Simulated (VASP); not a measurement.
Input of a VASP 6.6.1 run:

File INCAR:

```
PREC     = Accurate       # precision mode
ENCUT    = 600            # plane-wave cutoff, eV
EDIFF    = 1E-6           # SCF threshold, eV
ISMEAR   = -1             # smearing method
SIGMA    = 0.1            # smearing width, eV
LREAL    = False          # projectors in reciprocal space
LASPH    = True           # aspherical terms in the spheres
NELM     = 120            # most SCF steps
ALGO     = Normal         # electronic algorithm
ISIF     = 2              # what is computed and relaxed
LWAVE    = False          # write WAVECAR
LCHARG   = True           # write CHGCAR
LELF     = True           # ELF
LVHAR    = True         
NBANDS   = 18             # bands
GGA_COMPAT= False
```

KPOINTS

```
Automatic mesh
0
Gamma
  11 11 11
```

POSCAR

```
ReBi
1.0
    0.0000000000      2.7372630200      2.7372630200
    2.7372630200      0.0000000000      2.7372630200
    2.7372630200      2.7372630200      0.0000000000
Re Bi
1 1
Direct
    0.0000000000      0.0000000000      0.0000000000
    0.2500000000      0.2500000000      0.2500000000
```

Potentials or basis: VASP PAW LDA potentials, release 64 (Re, Bi_d).

Command:

```sh
$ cat potpaw_LDA.64/Re/POTCAR potpaw_LDA.64/Bi_d/POTCAR > POTCAR
$ mpirun -np 1 vasp_std > vasp.out
```

Question: Predict the pressure.

Answer: 66.8 GPa.

Caveat: the cell stands under pressure.

Time and hardware: the LDA single point behind this (2 atoms in its input) took 25 s (wall time) on one MPI rank of Intel Xeon 8481C. The host was shared with other jobs, which can slow a run.
